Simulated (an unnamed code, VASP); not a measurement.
**RbCl: VASP beside the unnamed code**

```
Rb Cl
1.0
     0.00000    3.21850    3.21850
     3.21850    0.00000    3.21850
     3.21850    3.21850    0.00000
Rb Cl
1 1
Direct
  0.00000 0.00000 0.00000
  0.50000 0.50000 0.50000
```

Change from the starting cell: volume scaled by 0.95.

Alike in both runs: task single point; functional PBE; k mesh 7 × 7 × 7; occupations fermi-dirac, width 0.02 eV; no spin polarisation.

|  | VASP | unnamed code |
| --- | --- | --- |
| version | VASP 6.6.1 | unnamed code |
| potentials or method | VASP PAW PBE potentials, release 64 (Rb_sv, Cl), cutoff 500 eV | all-electron LAPW, scalar-relativistic |

|  | VASP | unnamed code | unnamed code less VASP |
| --- | --- | --- | --- |
| gap on the k mesh at the Fermi level (eV) | 5.22 | 5.22 | +0.004 |
| pressure (GPa) | 2.3 | 2.3 | -0.01 |

The unnamed code ran all-electron here, and VASP with PAW potentials.

How long it took:

|  | VASP | unnamed code |
| --- | --- | --- |
| wall time | not given | 4.1 s |
| run on | 1 core | 1 thread |
| processor | Intel Xeon 8259CL | Intel Xeon Platinum 8259CL (Skylake/Cascade Lake) |
| launch command | `mpirun -np 1 vasp_std > vasp.out` | `dft run input.yaml --threads 1 --pin off --max-ram 2048MiB --backend cpu --events-out ev --progress --plain --runs-dir out` |

Each run was timed once on a shared host, so it is rough. A time includes anything else that the run computed. The unnamed code was a development build. These times show the scale of the cost.
